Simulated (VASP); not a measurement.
# Na2S (Fm-3m) in VASP: single point with PBE

Aim: the single point of Na2S with PBE.

Program: VASP 6.6.1. These are calculated values, not measurements. Logs are shortened: lines on timing, memory, paths and dates and some standing lists are left out, and cuts for length are marked.

**1. The cell of the first run**

The structure is cubic, space group Fm-3m (No. 225). The conventional cell has a = 6.400 Å, b = 6.400 Å, c = 6.400 Å, α = 90.00°, β = 90.00°, γ = 90.00°. Na (site symmetry -43m) has 4 S at 2.77 Å and 6 Na at 3.20 Å within 3.7 Å. Within 3.7 Å of S (site symmetry m-3m) lie 8 Na at 2.77 Å.

**2. Single point, PBE (21.85 Å³/atom)**

The input, INCAR:

```
ALGO = Normal
EDIFF = 1E-6
ENCUT = 500
GGA = PE
GGA_COMPAT = F
ISIF = 2
ISMEAR = 0
LASPH = T
LCHARG = F
LREAL = F
LWAVE = F
NBANDS = 17
NELM = 120
PREC = Accurate
SIGMA = 0.01
```

The input, KPOINTS:

```
k-points
0
Gamma
  4 4 4
```

The input, POSCAR:

```
Na2S
1.0
    0.0000000000      3.2002411960      3.2002411960
    3.2002411960      0.0000000000      3.2002411960
    3.2002411960      3.2002411960      0.0000000000
Na S
2 1
Direct
    0.2500000000      0.2500000000      0.2500000000
    0.7500000000      0.7500000000      0.7500000000
    0.0000000000      0.0000000000      0.0000000000
```

Potentials or basis: VASP PAW PBE potentials, release 64 (Na_pv, S).

On the command line:

```sh
$ cat potpaw_PBE.64/Na_pv/POTCAR potpaw_PBE.64/S/POTCAR > POTCAR
$ mpirun -np 1 vasp_std > vasp.out
```

OUTCAR:

```text
EDIFF = 1E-6
   ENCUT = 500
   GGA = PE
   ISIF = 2
   ISMEAR = 0
   LASPH = T
   LREAL = F
   NELM = 120
   PREC = Accurate

 ion  position               nearest neighbor table
   1  0.250  0.250  0.250-   3 2.77   3 2.77   3 2.77   3 2.77
   2  0.750  0.750  0.750-   3 2.77   3 2.77   3 2.77   3 2.77
   3  0.000  0.000  0.000-   2 2.77   2 2.77   2 2.77   1 2.77   1 2.77   1 2.77   2 2.77   1 2.77

  LATTYP: Found a face centered cubic cell.
 ALAT       =     6.4004823920

  Lattice vectors:

 A1 = (   0.0000000000,   3.2002411960,   3.2002411960)
 A2 = (   3.2002411960,   0.0000000000,   3.2002411960)
 A3 = (   3.2002411960,   3.2002411960,   0.0000000000)

Analysis of symmetry for initial positions (statically):
=====================================================================
 Subroutine PRICEL returns:
 Original cell was already a primitive cell.

 Routine SETGRP: Setting up the symmetry group for a
 face centered cubic supercell.

 Subroutine GETGRP returns: Found 48 space group operations
 (whereof 48 operations were pure point group operations)
 out of a pool of 48 trial point group operations.

The static configuration has the point symmetry O_h .

Analysis of symmetry for dynamics (positions and initial velocities):
=====================================================================
 Subroutine PRICEL returns:
 Original cell was already a primitive cell.

 Routine SETGRP: Setting up the symmetry group for a
 face centered cubic supercell.

 Subroutine GETGRP returns: Found 48 space group operations
 (whereof 48 operations were pure point group operations)
 out of a pool of 48 trial point group operations.

The dynamic configuration has the point symmetry O_h .

 Subroutine INISYM returns: Found 48 space group operations
 (whereof 48 operations are pure point group operations),
 and found     1 'primitive' translations

----------------------------------------------------------------------------------------

                                     Primitive cell

  volume of cell :      65.5508

  direct lattice vectors                    reciprocal lattice vectors
     0.000000000  3.200241196  3.200241196    -0.156238224  0.156238224  0.156238224
     3.200241196  0.000000000  3.200241196     0.156238224 -0.156238224  0.156238224
     3.200241196  3.200241196  0.000000000     0.156238224  0.156238224 -0.156238224

  length of vectors
     4.525824502  4.525824502  4.525824502     0.270612542  0.270612542  0.270612542

  position of ions in fractional coordinates (direct lattice)
     0.250000000  0.250000000  0.250000000
     0.750000000  0.750000000  0.750000000
     0.000000000  0.000000000  0.000000000

  ion indices of the primitive-cell ions
   primitive index   ion index
                 1           1
                 2           2
                 3           3

----------------------------------------------------------------------------------------

 KPOINTS: k-points

Automatic generation of k-mesh.
 Grid dimensions read from file:
 generate k-points for:    4    4    4

 Generating k-lattice:

  Cartesian coordinates                     Fractional coordinates (reciprocal lattice)
    -0.039059556  0.039059556  0.039059556     0.250000000  0.000000000  0.000000000
     0.039059556 -0.039059556  0.039059556     0.000000000  0.250000000  0.000000000
     0.039059556  0.039059556 -0.039059556     0.000000000  0.000000000  0.250000000

  Length of vectors
     0.067653135  0.067653135  0.067653135

  Shift w.r.t. Gamma in fractional coordinates (k-lattice)
     0.000000000  0.000000000  0.000000000

 Subroutine IBZKPT returns following result:
 ===========================================

 Found      8 irreducible k-points:

 Following reciprocal coordinates:
            Coordinates               Weight
  0.000000  0.000000  0.000000      1.000000
  0.250000  0.000000  0.000000      8.000000
  0.500000  0.000000  0.000000      4.000000
  0.250000  0.250000  0.000000      6.000000
  0.500000  0.250000  0.000000     24.000000
 -0.250000  0.250000  0.000000     12.000000
  0.500000  0.500000  0.000000      3.000000
 -0.250000  0.500000  0.250000      6.000000
   k-points           NKPTS =      8   k-points in BZ     NKDIM =      8   number of bands    NBANDS=     17
   number of dos      NEDOS =    301   number of ions     NIONS =      3
   total plane-waves  NPLWV =  46656
   dimension x,y,z NGX =    36 NGY =   36 NGZ =   36
   dimension x,y,z NGXF=    72 NGYF=   72 NGZF=   72
   ions per type =               2   1
   NGX,Y,Z   is equivalent  to a cutoff of  13.22, 13.22, 13.22 a.u.
   NGXF,Y,Z  is equivalent  to a cutoff of  26.45, 26.45, 26.45 a.u.
 SYSTEM =  unknown system
   PREC   = accura    normal or accurate (medium, high low for compatibility)
   ISTART =      0    job   : 0-new  1-cont  2-samecut
   ICHARG =      2    charge: 1-file 2-atom 10-const
   ISPIN  =      1    spin polarized calculation?
   LNONCOLLINEAR =      F non collinear calculations
   LSORBIT =      F    spin-orbit coupling
   LASPH  =      T    aspherical Exc in radial PAW
   ENCUT  =  500.0 eV  36.75 Ry    6.06 a.u.   8.25  8.25  8.25*2*pi/ulx,y,z
   NELM   =    120;   NELMIN=  2; NELMDL= -5     # of ELM steps
   EDIFF  = 0.1E-05   stopping-criterion for ELM
   LREAL  =      F    real-space projection
   EDIFFG = 0.1E-04   stopping-criterion for IOM
   NSW    =      0    number of steps for IOM
   IBRION =     -1    ionic relax: 0-MD 1-quasi-New 2-CG
   NFREE  =      0    steps in history (QN), initial steepest desc. (CG)
   ISIF   =      2    stress and relaxation
   ISYM   =      2    0-nonsym 1-usesym 2-fastsym
   POTIM  = 0.5000    time-step for ionic-motion
   TEBEG  =    0.0;   TEEND  =   0.0 temperature during run
   PSTRESS=    0.0 pullay stress
   NELECT =      20.0000    total number of electrons
   NUPDOWN=      -1.0000    fix difference up-down
   EMIN   =  10.00;   EMAX   =-10.00  energy-range for DOS
   EFERMI =   0.00;   METHOD = LEGACY
   ISMEAR =     0;   SIGMA  =   0.01  broadening in eV -4-tet -1-fermi 0-gaus
   EFERMI_NEDOS =   21; number of points for ismear=-14 and -15
   IALGO  =     38    algorithm
   IMIX   =      4    mixing-type and parameters
     AMIX     =   0.40;   BMIX     =  1.00
     AMIX_MAG =   1.60;   BMIX_MAG =  1.00
  volume/ion in A,a.u.               =      21.85       147.45
  Fermi-wavevector in a.u.,A,eV,Ry     =   1.102111  2.082688 16.526307  1.214649
  Thomas-Fermi vector in A             =   2.238549
   LORBIT       =      0    0 simple, 1 ext, 2 COOP (PROOUT), +10 PAW based schemes
   GGA     = PE    functional components
   LHFCALC =     F    Hartree Fock is set to
   AEXX    =    0.0000 exact exchange contribution
   IVDW    =     0    specifies the selected vdW correction
   LEPSILON=     F    determine dielectric tensor
   LRPA    =     F    only Hartree local field effects (RPA)
 non-spin polarized calculation
 Gauss-broadening in eV      SIGMA  =   0.01
  energy-cutoff  :      500.00
  volume of cell :       65.55
 maximum number of plane-waves:      1687
 NGX is ok and might be reduce to    36

 number of electron      20.0000000 magnetization

 Free energy of the ion-electron system (eV)
  ---------------------------------------------------
  ext. energy  EPLUGINS =         0.00000000
  ---------------------------------------------------
  free energy    TOTEN  =        -9.93086811 eV

  energy without entropy =       -9.93086811  energy(sigma->0) =       -9.93086811

 E-fermi :   0.6002     XC(G=0):  -8.0679

 val. band max:        0.4821090981   @ k =   0.0000   0.0000   0.0000
 cond. band min:       3.1870362361   @ k =   0.0000   0.0000   0.0000
 fundamental gap:      2.7049271381
 Fermi energy:         0.6001913500

 k-point     1 :       0.0000    0.0000    0.0000
  band No.  band energies     occupation
      1     -21.6335      2.00000
      2     -21.6335      2.00000
      3     -21.6335      2.00000
      4     -21.5677      2.00000
      5     -21.5677      2.00000
      6     -21.5677      2.00000
      7      -9.7528      2.00000
      8       0.4821      2.00000
      9       0.4821      2.00000
     10       0.4821      2.00000
     11       3.1870      0.00000
     12       8.4474      0.00000
     13       8.4474      0.00000
     14       8.4474      0.00000
     15       9.9854      0.00000
     16       9.9854      0.00000
     17      12.0655      0.00000

 k-point     2 :       0.2500    0.0000    0.0000
  band No.  band energies     occupation
      1     -21.6275      2.00000
      2     -21.6245      2.00000
      3     -21.6245      2.00000
      4     -21.5822      2.00000
      5     -21.5779      2.00000
      6     -21.5779      2.00000
      7      -9.6101      2.00000
      8      -0.5801      2.00000
      9       0.4129      2.00000
     10       0.4129      2.00000
     11       4.5892      0.00000
     12       7.7994      0.00000
     13       8.3194      0.00000
     14       8.3194      0.00000
     15       9.8439      0.00000
     16       9.8439      0.00000
     17      11.1626      0.00000

 k-point     3 :       0.5000    0.0000    0.0000
  band No.  band energies     occupation
      1     -21.6128      2.00000
      2     -21.6055      2.00000
      3     -21.6029      2.00000
      4     -21.6029      2.00000
      5     -21.6007      2.00000
      6     -21.6007      2.00000
      7      -9.4594      2.00000
      8      -1.2702      2.00000
      9       0.3478      2.00000
     10       0.3478      2.00000
     11       5.5458      0.00000
     12       7.1976      0.00000
     13       7.7749      0.00000
     14       7.7749      0.00000
     15      12.1362      0.00000
     16      12.1362      0.00000
     17      12.2282      0.00000

 k-point     4 :       0.2500    0.2500    0.0000
  band No.  band energies     occupation
      1     -21.6407      2.00000
      2     -21.6407      2.00000
      3     -21.6180      2.00000
      4     -21.5921      2.00000
      5     -21.5631      2.00000
      6     -21.5631      2.00000
      7      -9.5639      2.00000
      8      -0.5484      2.00000
      9       0.2280      2.00000
     10       0.2280      2.00000
     11       4.7717      0.00000
     12       7.4256      0.00000
     13       7.7455      0.00000
     14       9.2898      0.00000
     15       9.2898      0.00000
     16      10.8344      0.00000
     17      13.3127      0.00000

 k-point     5 :       0.5000    0.2500    0.0000
  band No.  band energies     occupation
      1     -21.6488      2.00000
      2     -21.6362      2.00000
      3     -21.6341      2.00000
      4     -21.5730      2.00000
      5     -21.5710      2.00000
      6     -21.5653      2.00000
      7      -9.4149      2.00000
      8      -0.9671      2.00000
      9      -0.1749      2.00000
     10       0.1652      2.00000
     11       5.3456      0.00000
     12       7.0470      0.00000
     13       8.1007      0.00000
     14       8.8898      0.00000
     15      10.2589      0.00000
     16      12.2776      0.00000
     17      12.9228      0.00000

 k-point     6 :      -0.2500    0.2500    0.0000
  band No.  band energies     occupation
      1     -21.6496      2.00000
      2     -21.6135      2.00000
      3     -21.6076      2.00000
      4     -21.5996      2.00000
      5     -21.5960      2.00000
      6     -21.5588      2.00000
      7      -9.4637      2.00000
      8      -0.8560      2.00000
      9      -0.2194      2.00000
     10       0.3420      2.00000
     11       5.9544      0.00000
     12       6.6691      0.00000
     13       7.9728      0.00000
     14       8.4055      0.00000
     15       9.7967      0.00000
     16      11.8067      0.00000
     17      12.8219      0.00000

 k-point     7 :       0.5000    0.5000    0.0000
  band No.  band energies     occupation
      1     -21.6678      2.00000
      2     -21.6479      2.00000
      3     -21.6479      2.00000
      4     -21.5586      2.00000
      5     -21.5586      2.00000
      6     -21.5504      2.00000
      7      -9.3677      2.00000
      8      -1.0845      2.00000
      9       0.0025      2.00000
     10       0.0025      2.00000
     11       4.3540      0.00000
     12       6.6826      0.00000
     13       9.4734      0.00000
     14      10.6861      0.00000
     15      10.6861      0.00000
     16      12.7250      0.00000
     17      12.7939      0.00000

 k-point     8 :      -0.2500    0.5000    0.2500
  band No.  band energies     occupation
      1     -21.6615      2.00000
      2     -21.6542      2.00000
      3     -21.6034      2.00000
      4     -21.6034      2.00000
      5     -21.5550      2.00000
      6     -21.5540      2.00000
      7      -9.3664      2.00000
      8      -0.5994      2.00000
      9      -0.5994      2.00000
     10      -0.1336      2.00000
     11       5.3626      0.00000
     12       8.0268      0.00000
     13       8.0268      0.00000
     14       8.0479      0.00000
     15      11.4792      0.00000
     16      11.4792      0.00000
     17      12.8845      0.00000

------------------------ aborting loop because EDIFF is reached ----------------------------------------

  FORCE on cell =-STRESS in cart. coord.  units (eV):
  Direction    XX          YY          ZZ          XY          YZ          ZX
  --------------------------------------------------------------------------------------
  -------------------------------------------------------------------------------------
  Total        1.0614713      1.0614713      1.0614713     -0.0000000      0.0000000      0.0000000
  in kB       25.9442250     25.9442250     25.9442250     -0.0000000      0.0000000      0.0000000
  external PRESSURE =      25.9442250 kB  Pullay stress =       0.0000000 kB

 VOLUME and BASIS-vectors are now :
 -----------------------------------------------------------------------------
  energy-cutoff  :      500.00
  volume of cell :       65.55
      direct lattice vectors                 reciprocal lattice vectors
     0.000000000  3.200241196  3.200241196    -0.156238224  0.156238224  0.156238224
     3.200241196  0.000000000  3.200241196     0.156238224 -0.156238224  0.156238224
     3.200241196  3.200241196  0.000000000     0.156238224  0.156238224 -0.156238224

 POSITION                                       TOTAL-FORCE (eV/Angst)
 -----------------------------------------------------------------------------------
      1.60012      1.60012      1.60012         0.000000      0.000000      0.000000
      4.80036      4.80036      4.80036        -0.000000     -0.000000     -0.000000
      0.00000      0.00000      0.00000        -0.000000      0.000000     -0.000000
 -----------------------------------------------------------------------------------
    total drift:                                0.000000      0.000000      0.000000

  FREE ENERGIE OF THE ION-ELECTRON SYSTEM (eV)
  ---------------------------------------------------
  free  energy   TOTEN  =        -9.9308681112 eV

  energy  without entropy=       -9.9308681112  energy(sigma->0) =       -9.93086811
```

Run time: 10 s. Hardware: 1 thread of AMD EPYC 7R13 (Zen 3), shared host; peak memory 0.16 GiB.

Results:

```yaml
Free_energy: -9.9309 eV
Pressure: 2.6 GPa
Band_gap_on_the_k_mesh: 2.70 eV
```

Caveat: the k points lie up to 0.43 Å⁻¹ apart. A hybrid or GW would open this gap; PBE tends to underestimate it.
